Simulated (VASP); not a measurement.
# NaAl3 (P1) in VASP: a series of runs

The runs below take NaAl3 through single point, with PBE+D3(BJ), RPBE.

Everything below comes from runs of VASP 6.6.1. Logs are shortened: lines on timing, memory, paths and dates and some standing lists are left out, and cuts for length are marked.

## (1) The cell of the first run

The typed cell holds 4 atoms: a = 5.041 Å, b = 5.041 Å, c = 5.041 Å, α = 128.56°, β = 128.56°, γ = 75.72°.

## (2) Single point, PBE+D3(BJ)

File INCAR:

```
PREC = Accurate ; ENCUT = 500
EDIFF = 1E-6 ; ISMEAR = 0
SIGMA = 0.3 ; LREAL = False
LASPH = True ; NELM = 120
ALGO = Normal ; ISIF = 2
LWAVE = False ; LCHARG = False
GGA = PE ; IVDW = 12
NBANDS = 16 ; GGA_COMPAT = False
```

File KPOINTS:

```
regular mesh
0
Gamma
  1 1 1
```

File POSCAR:

```
NaAl3
1.0
   -2.1877210000      2.1877210000      3.9802060000
    2.1877210000     -2.1877210000      3.9802060000
    2.1877210000      2.1877210000     -3.9802060000
Na Al
1 3
Direct
    0.0084004052     -0.0469754768     -0.0472644027
    0.7456293241      0.2735840938      0.5200148238
    0.2188952607      0.7788328093      0.4099872417
    0.5466429598      0.4772702212      0.0068068620
```

Potentials or basis: VASP PAW PBE potentials, release 64 (Na_pv, Al).

On the command line:

```console
cat potpaw_PBE.64/Na_pv/POTCAR potpaw_PBE.64/Al/POTCAR > POTCAR
mpirun -np 1 vasp_gam > vasp.out
```

OUTCAR:

```text
PREC = Accurate
   ENCUT = 500
   EDIFF = 1E-6
   ISMEAR = 0
   LREAL = False
   LASPH = True
   NELM = 120
   ISIF = 2
   GGA = PE
   IVDW = 12
 IVDW          = 12

 ion  position               nearest neighbor table
   1  0.008  0.953  0.953-   3 2.50   2 2.75   2 2.92   4 2.93   2 2.98   3 3.04   4 3.06
   2  0.746  0.274  0.520-   4 2.74   1 2.75   3 2.78   4 2.88   1 2.92   1 2.98   3 3.03   4 3.10
                             4 3.15   3 3.23
   3  0.219  0.779  0.410-   1 2.50   4 2.77   2 2.78   4 2.83   4 2.88   2 3.03   1 3.04   2 3.23

   4  0.547  0.477  0.007-   2 2.74   3 2.77   3 2.83   3 2.88   2 2.88   1 2.93   1 3.06   2 3.10
                             2 3.15

  LATTYP: Found a body centered tetragonal cell.
 ALAT       =     4.3754420000
 C/A-ratio  =     1.8193389376

  Lattice vectors:

 A1 = (  -2.1877210000,   2.1877210000,   3.9802060000)
 A2 = (   2.1877210000,  -2.1877210000,   3.9802060000)
 A3 = (   2.1877210000,   2.1877210000,  -3.9802060000)

Analysis of symmetry for initial positions (statically):
=====================================================================
 Subroutine PRICEL returns:
 Original cell was already a primitive cell.

 Routine SETGRP: Setting up the symmetry group for a
 body centered tetragonal supercell.

 Subroutine GETGRP returns: Found  1 space group operations
 (whereof  1 operations were pure point group operations)
 out of a pool of 16 trial point group operations.

The static configuration has the point symmetry C_1 .

Analysis of symmetry for dynamics (positions and initial velocities):
=====================================================================
 Subroutine PRICEL returns:
 Original cell was already a primitive cell.

 Routine SETGRP: Setting up the symmetry group for a
 body centered tetragonal supercell.

 Subroutine GETGRP returns: Found  1 space group operations
 (whereof  1 operations were pure point group operations)
 out of a pool of 16 trial point group operations.

The dynamic configuration has the point symmetry C_1 .

 Subroutine INISYM returns: Found  1 space group operations
 (whereof  1 operations are pure point group operations),
 and found     1 'primitive' translations

----------------------------------------------------------------------------------------

                                     Primitive cell

  volume of cell :      76.1990

  direct lattice vectors                    reciprocal lattice vectors
    -2.187721000  2.187721000  3.980206000     0.000000000  0.228548339  0.125621639
     2.187721000 -2.187721000  3.980206000     0.228548339  0.000000000  0.125621639
     2.187721000  2.187721000 -3.980206000     0.228548339  0.228548339  0.000000000

  length of vectors
     5.041258390  5.041258390  5.041258390     0.260797123  0.260797123  0.323216160

  position of ions in fractional coordinates (direct lattice)
     0.008400405  0.953024523  0.952735597
     0.745629324  0.273584094  0.520014824
     0.218895261  0.778832809  0.409987242
     0.546642960  0.477270221  0.006806862

  ion indices of the primitive-cell ions
   primitive index   ion index
                 1           1
                 2           2
                 3           3
                 4           4

----------------------------------------------------------------------------------------

 KPOINTS: regular mesh

Automatic generation of k-mesh.
 Grid dimensions read from file:
 generate k-points for:    1    1    1

 Generating k-lattice:

  Cartesian coordinates                     Fractional coordinates (reciprocal lattice)
     0.000000000  0.228548339  0.125621639     1.000000000  0.000000000  0.000000000
     0.228548339  0.000000000  0.125621639     0.000000000  1.000000000  0.000000000
     0.228548339  0.228548339  0.000000000     0.000000000  0.000000000  1.000000000

  Length of vectors
     0.260797123  0.260797123  0.323216160

  Shift w.r.t. Gamma in fractional coordinates (k-lattice)
     0.000000000  0.000000000  0.000000000

 Subroutine IBZKPT returns following result:
 ===========================================

 Found      1 irreducible k-points:

 Following reciprocal coordinates:
            Coordinates               Weight
  0.000000  0.000000  0.000000      1.000000
   k-points           NKPTS =      1   k-points in BZ     NKDIM =      1   number of bands    NBANDS=     16
   number of dos      NEDOS =    301   number of ions     NIONS =      4
   total plane-waves  NPLWV =  64000
   dimension x,y,z NGX =    40 NGY =   40 NGZ =   40
   dimension x,y,z NGXF=    80 NGYF=   80 NGZF=   80
   ions per type =               1   3
   NGX,Y,Z   is equivalent  to a cutoff of  13.19, 13.19, 13.19 a.u.
   NGXF,Y,Z  is equivalent  to a cutoff of  26.38, 26.38, 26.38 a.u.
 SYSTEM =  unknown system
   PREC   = accura    normal or accurate (medium, high low for compatibility)
   ISTART =      0    job   : 0-new  1-cont  2-samecut
   ICHARG =      2    charge: 1-file 2-atom 10-const
   ISPIN  =      1    spin polarized calculation?
   LNONCOLLINEAR =      F non collinear calculations
   LSORBIT =      F    spin-orbit coupling
   LASPH  =      T    aspherical Exc in radial PAW
   ENCUT  =  500.0 eV  36.75 Ry    6.06 a.u.   9.19  9.19  9.19*2*pi/ulx,y,z
   NELM   =    120;   NELMIN=  2; NELMDL= -5     # of ELM steps
   EDIFF  = 0.1E-05   stopping-criterion for ELM
   LREAL  =      F    real-space projection
[... 7 lines left out ...]
   TEBEG  =    0.0;   TEEND  =   0.0 temperature during run
   PSTRESS=    0.0 pullay stress
   NELECT =      16.0000    total number of electrons
   NUPDOWN=      -1.0000    fix difference up-down
   EMIN   =  10.00;   EMAX   =-10.00  energy-range for DOS
   EFERMI =   0.00;   METHOD = LEGACY
   ISMEAR =     0;   SIGMA  =   0.30  broadening in eV -4-tet -1-fermi 0-gaus
   EFERMI_NEDOS =   21; number of points for ismear=-14 and -15
   IALGO  =     38    algorithm
   IMIX   =      4    mixing-type and parameters
     AMIX     =   0.40;   BMIX     =  1.00
     AMIX_MAG =   1.60;   BMIX_MAG =  1.00
  volume/ion in A,a.u.               =      19.05       128.55
  Fermi-wavevector in a.u.,A,eV,Ry     =   0.973042  1.838783 12.882148  0.946811
  Thomas-Fermi vector in A             =   2.103390
   LORBIT       =      0    0 simple, 1 ext, 2 COOP (PROOUT), +10 PAW based schemes
   GGA     = PE    functional components
   LHFCALC =     F    Hartree Fock is set to
   AEXX    =    0.0000 exact exchange contribution
   IVDW    =    12    specifies the selected vdW correction
   LEPSILON=     F    determine dielectric tensor
   LRPA    =     F    only Hartree local field effects (RPA)
 non-spin polarized calculation
 Gauss-broadening in eV      SIGMA  =   0.30
  energy-cutoff  :      500.00
  volume of cell :       76.20
 maximum number of plane-waves:       964
 NGX is ok and might be reduce to    40
   NGX = 19   NGY = 19   NGZ = 19

 number of electron      16.0000000 magnetization

 Free energy of the ion-electron system (eV)
  ---------------------------------------------------
  ext. energy  EPLUGINS =         0.00000000
  ---------------------------------------------------
  free energy    TOTEN  =         3.34149854 eV

  energy without entropy =        3.87847287  energy(sigma->0) =        3.60998570

 E-fermi :   5.7546     XC(G=0):  -9.2648

 val. band max:        5.6142305992   @ k =   0.0000   0.0000   0.0000
 cond. band min:       5.9059773026   @ k =   0.0000   0.0000   0.0000
 fundamental gap:      0.2917467034
 Fermi energy:         5.7546195557

 k-point     1 :       0.0000    0.0000    0.0000
  band No.  band energies     occupation
      1     -19.8219      2.00000
      2     -19.7990      2.00000
      3     -19.7751      2.00000
      4      -3.4785      2.00000
      5       4.5825      2.00000
      6       5.3530      1.94165
[... 8 lines left out ...]
     15      11.0052      0.00000
     16      11.4456      0.00000

------------------------ aborting loop because EDIFF is reached ----------------------------------------

 Edisp (eV)   -1.15009

 E8    (eV) :    -0.5252

  FORCE on cell =-STRESS in cart. coord.  units (eV):
  Direction    XX          YY          ZZ          XY          YZ          ZX
  --------------------------------------------------------------------------------------
  -------------------------------------------------------------------------------------
  Total      -6.97713     5.78462    27.65864    -0.34654    -0.26959    -0.05464
  in kB    -146.70271   121.62861   581.55666    -7.28645    -5.66854    -1.14880
  external pressure =      185.49 kB  Pullay stress =        0.00 kB

 VOLUME and BASIS-vectors are now :
 -----------------------------------------------------------------------------
  energy-cutoff  :      500.00
  volume of cell :       76.20
      direct lattice vectors                 reciprocal lattice vectors
    -2.187721000  2.187721000  3.980206000     0.000000000  0.228548339  0.125621639
     2.187721000 -2.187721000  3.980206000     0.228548339  0.000000000  0.125621639
     2.187721000  2.187721000 -3.980206000     0.228548339  0.228548339  0.000000000

 POSITION                                       TOTAL-FORCE (eV/Angst)
 -----------------------------------------------------------------------------------
      4.15089      0.01775      0.03459         0.594524     -0.778605      0.851298
      0.10494      2.17035      1.98691         0.421885      0.579915      0.333639
      2.12192     -0.32805      2.33933        -0.197140     -0.718823      0.304504
     -0.13688      0.16666      4.04829        -0.819269      0.917513     -1.489441
 -----------------------------------------------------------------------------------
    total drift:                               -0.000186      0.000450     -0.000250

  FREE ENERGIE OF THE ION-ELECTRON SYSTEM (eV)
  ---------------------------------------------------
  free  energy   TOTEN  =         2.1914085971 eV

  energy  without entropy=        2.7283829243  energy(sigma->0) =        2.45989576
```

Run time: 6.3 s. Hardware: 1 thread of Intel Xeon Platinum 8375C at 2.90GHz (Ice Lake), shared host; peak memory 0.22 GiB.

What came out:

```yaml
Free_energy: 2.1914 eV
Pressure: 18.5 GPa
Largest_force: 1.932 eV/Å
Dispersion_energy_per_atom: -0.288 eV
```

Forces in eV/Å, atoms in the order of the input:
```
Na   0.595 -0.779  0.851
Al   0.422  0.580  0.334
Al  -0.197 -0.719  0.305
Al  -0.819  0.918 -1.489
```

Caveat: the k points lie up to 1.64 Å⁻¹ apart; so wide a smearing shifts energies and pressures; forces of over 1 eV/Å act on the atoms, so gaps and moduli don't describe the material at rest.

## (3) Single point, RPBE

File INCAR:

```
SYSTEM = NaAl3
ALGO = Normal
EDIFF = 1E-6
ENCUT = 500
GGA = RP
GGA_COMPAT = .False.
ISIF = 2
ISMEAR = 0
LASPH = .True.
LCHARG = .True.
LELF = .True.
LREAL = .False.
LVHAR = .True.
LWAVE = .False.
NBANDS = 16
NELM = 120
PREC = Accurate
SIGMA = 0.55
```

File KPOINTS:

```
Automatic mesh
0
Gamma
  2 2 2
  0 0 0.5
```

File POSCAR:

```
NaAl3
1.0
   -2.1877210000      2.1877210000      3.9802060000
    2.1877210000     -2.1877210000      3.9802060000
    2.1877210000      2.1877210000     -3.9802060000
Na Al
1 3
Direct
    0.0249798029      0.0054921075      0.0432213804
    0.7569205820      0.2405826742      0.4988454074
    0.2482110224      0.7219760166      0.4571673442
    0.5465305366      0.5719240052      0.0338843227
```

Potentials or basis: VASP PAW PBE potentials, release 64 (Na_pv, Al).

On the command line:

```console
cat potpaw_PBE.64/Na_pv/POTCAR potpaw_PBE.64/Al/POTCAR > POTCAR
mpirun -np 1 vasp_std > vasp.out
```

OUTCAR:

```text
SYSTEM = NaAl3
   EDIFF = 1E-6
   ENCUT = 500
   GGA = RP
   ISIF = 2
   ISMEAR = 0
   LASPH = .True.
   LREAL = .False.
   NELM = 120
   PREC = Accurate

 ion  position               nearest neighbor table
   1  0.025  0.005  0.043-   3 2.77   2 2.86   3 2.89   2 2.91   4 2.98   2 3.00   3 3.03   2 3.07

   2  0.757  0.241  0.499-   4 2.61   1 2.86   4 2.88   1 2.91   3 2.97   1 3.00   1 3.07   3 3.07
                             3 3.13   4 3.19   4 3.21   3 3.22
   3  0.248  0.722  0.457-   4 2.75   1 2.77   4 2.83   1 2.89   2 2.97   4 2.97   1 3.03   2 3.07
                             2 3.13   2 3.22   4 3.36
   4  0.547  0.572  0.034-   2 2.61   3 2.75   3 2.83   2 2.88   3 2.97   1 2.98   2 3.19   2 3.21
                             3 3.36

  LATTYP: Found a body centered tetragonal cell.
 ALAT       =     4.3754420000
 C/A-ratio  =     1.8193389376

  Lattice vectors:

 A1 = (  -2.1877210000,   2.1877210000,   3.9802060000)
 A2 = (   2.1877210000,  -2.1877210000,   3.9802060000)
 A3 = (   2.1877210000,   2.1877210000,  -3.9802060000)

Analysis of symmetry for initial positions (statically):
=====================================================================
 Subroutine PRICEL returns:
 Original cell was already a primitive cell.

 Routine SETGRP: Setting up the symmetry group for a
 body centered tetragonal supercell.

 Subroutine GETGRP returns: Found  1 space group operations
 (whereof  1 operations were pure point group operations)
 out of a pool of 16 trial point group operations.

The static configuration has the point symmetry C_1 .

Analysis of symmetry for dynamics (positions and initial velocities):
=====================================================================
 Subroutine PRICEL returns:
 Original cell was already a primitive cell.

 Routine SETGRP: Setting up the symmetry group for a
 body centered tetragonal supercell.

[... 110 lines left out ...]
     AMIX     =   0.40;   BMIX     =  1.00
     AMIX_MAG =   1.60;   BMIX_MAG =  1.00
  volume/ion in A,a.u.               =      19.05       128.55
  Fermi-wavevector in a.u.,A,eV,Ry     =   0.973042  1.838783 12.882148  0.946811
  Thomas-Fermi vector in A             =   2.103390
   LORBIT       =      0    0 simple, 1 ext, 2 COOP (PROOUT), +10 PAW based schemes
   GGA     = RP    functional components
   LHFCALC =     F    Hartree Fock is set to
   AEXX    =    0.0000 exact exchange contribution
   IVDW    =     0    specifies the selected vdW correction
   LEPSILON=     F    determine dielectric tensor
   LRPA    =     F    only Hartree local field effects (RPA)
 non-spin polarized calculation
 Gauss-broadening in eV      SIGMA  =   0.55
  energy-cutoff  :      500.00
  volume of cell :       76.20
 maximum number of plane-waves:      1950
 NGX is ok and might be reduce to    40
   NGX = 19   NGY = 19   NGZ = 19

 number of electron      15.9999999 magnetization

 Free energy of the ion-electron system (eV)
  ---------------------------------------------------
  ext. energy  EPLUGINS =         0.00000000
  ---------------------------------------------------
  free energy    TOTEN  =       -11.11108515 eV

  energy without entropy =      -10.78042899  energy(sigma->0) =      -10.94575707

 E-fermi :   5.7060     XC(G=0):  -9.3187

 val. band max:        5.2591729401   @ k =   0.5000   0.0000   0.2500
 cond. band min:       5.7962734276   @ k =  -0.2500   0.2500   0.0000
 fundamental gap:      0.5371004875
 Fermi energy:         5.7059642103

 k-point     1 :       0.0000    0.0000    0.2500
  band No.  band energies     occupation
      1     -18.4826      2.00000
      2     -18.4603      2.00000
      3     -18.4542      2.00000
      4      -2.7332      2.00000
      5       2.3249      2.00000
      6       2.7590      2.00000
[... 129 lines left out ...]
      3     -18.4544      2.00000
      4      -1.1896      2.00000
      5       0.0707      2.00000
      6       0.9132      2.00000
[... 8 lines left out ...]
     15      12.1728      0.00000
     16      12.7463      0.00000

------------------------ aborting loop because EDIFF is reached ----------------------------------------

  FORCE on cell =-STRESS in cart. coord.  units (eV):
  Direction    XX          YY          ZZ          XY          YZ          ZX
  --------------------------------------------------------------------------------------
  -------------------------------------------------------------------------------------
  Total        1.7524549      1.6197070      1.3330262     -0.1108485     -0.1765363      1.0855109
  in kB       36.8474984     34.0563120     28.0284993     -2.3307238     -3.7118900     22.8241891
  external PRESSURE =      32.9774366 kB  Pullay stress =       0.0000000 kB

 VOLUME and BASIS-vectors are now :
 -----------------------------------------------------------------------------
  energy-cutoff  :      500.00
  volume of cell :       76.20
      direct lattice vectors                 reciprocal lattice vectors
    -2.187721000  2.187721000  3.980206000     0.000000000  0.228548339  0.125621639
     2.187721000 -2.187721000  3.980206000     0.228548339  0.000000000  0.125621639
     2.187721000  2.187721000 -3.980206000     0.228548339  0.228548339  0.000000000

 POSITION                                       TOTAL-FORCE (eV/Angst)
 -----------------------------------------------------------------------------------
      0.05192      0.13719     -0.05075        -0.200768     -0.595543      0.272423
     -0.03827      2.22094      1.98476         0.625432      0.086873      0.627946
      2.03662     -0.03631      2.04192         0.154006      0.469325      0.300185
      0.12968      0.01858      4.31681        -0.578670      0.039345     -1.200554
 -----------------------------------------------------------------------------------
    total drift:                                0.000116      0.000138      0.000095

  FREE ENERGIE OF THE ION-ELECTRON SYSTEM (eV)
  ---------------------------------------------------
  free  energy   TOTEN  =       -11.1110851471 eV

  energy  without entropy=      -10.7804289935  energy(sigma->0) =      -10.94575707
```

stdout:

```text
POSCAR found type information on POSCAR NaAl
 POSCAR found :  2 types and       4 ions
 scaLAPACK will be used
 -----------------------------------------------------------------------------
|                                                                             |
|                                                                             |
|     You enforced a specific xc type in the INCAR file but a different       |
|     I HOPE YOU KNOW WHAT YOU ARE DOING!                                     |
|                                                                             |
 -----------------------------------------------------------------------------

 LDA part: xc-table for (Slater+PW92), standard interpolation
 POSCAR, INCAR and KPOINTS ok, starting setup
 FFT: planning ... GRIDC
 FFT: planning ... GRID_SOFT
 FFT: planning ... GRID
 WAVECAR not read
 entering main loop
```

Run time: 11 s. Hardware: 1 thread of Intel Xeon Platinum 8375C at 2.90GHz (Ice Lake), shared host; peak memory 0.22 GiB.

What came out:

```
Free energy            : -11.1111 eV
Pressure               : 3.3 GPa
Largest force          : 1.333 eV/Å
Band gap on the k mesh : zero (bands 8 and 9 overlap by 0.51 eV)
```

Forces in eV/Å, atoms in the order of the input:
```
Na  -0.201 -0.596  0.272
Al   0.625  0.087  0.628
Al   0.154  0.469  0.300
Al  -0.579  0.039 -1.201
```

Levels at points of the mesh, in eV from the Fermi level:
```csv
k point,band 6,band 7,band 8,band 9,band 10,band 11
"(0.00, 0.00, 0.25)",-2.95,-2.03,-1.55,0.11,0.37,2.17
```

Caveat: the k points lie up to 0.82 Å⁻¹ apart, too coarse for converged energies and pressures of a metal; so wide a smearing shifts energies and pressures; the PAW data sets were made with another functional, which shifts forces and pressure a little.
